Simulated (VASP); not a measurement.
Here is a VASP 6.6.1 calculation.

File INCAR:

```
ALGO     = Normal         # electronic algorithm
DIPOL    = 0.5 0.5 0.490
EDIFF    = 1E-6           # SCF threshold, eV
ENCUT    = 520            # plane-wave cutoff, eV
GGA      = PS             # functional
GGA_COMPAT= False        
IDIPOL   = 3            
ISIF     = 2              # what is computed and relaxed
ISMEAR   = 0              # smearing method
LASPH    = True           # aspherical terms in the spheres
LCHARG   = False          # write CHGCAR
LDIPOL   = True         
LREAL    = False          # projectors in reciprocal space
LWAVE    = False          # write WAVECAR
NBANDS   = 44             # bands
NELM     = 120            # most SCF steps
NELMDL   = -8           
PREC     = Accurate       # precision mode
SIGMA    = 0.1            # smearing width, eV
```

KPOINTS

```
k-points
0
Gamma
  10 10 1
```

File POSCAR:

```
Al3Ni3F
1.0
    2.8621655562      0.0000000000      0.0000000000
    0.0000000000      2.8621655562      0.0000000000
    0.0000000000      0.0000000000     26.1554138905
Ni Al F
3 3 1
Direct
    0.5000000000      0.5000000000      0.3249805198
    0.5000000000      0.5000000000      0.4344097021
    0.5000000000      0.5000000000      0.5422209737
    0.0000000000      0.0000000000      0.3796951109
    0.0000000000      0.0000000000      0.4880142811
    0.0000000000      0.0000000000      0.5973698232
    0.0000000000      0.0000000000      0.6598705651
```

Potentials or basis: VASP PAW PBE potentials, release 64 (Ni_sv_GW, Al, F).

Command:

```bash
$ cat potpaw_PBE.64/Ni_sv_GW/POTCAR potpaw_PBE.64/Al/POTCAR potpaw_PBE.64/F/POTCAR > POTCAR
$ mpirun -np 1 vasp_std > vasp.out
```

(1) Predict the band gap on the k mesh.

(2) What does it give for the largest force?

## Answers

(1) zero (bands 35 and 36 overlap by 1.27 eV).

(2) 1.082 eV/Å.

Caveat: the PAW data sets were made with another functional, which shifts forces and pressure a little; the run has no spin polarisation.

Cost: the PBEsol single point behind this (7 atoms in its input) took 8.8 min of wall time on one MPI rank of AMD EPYC 7R13 (Zen 3). The host was shared, so the time is rough.
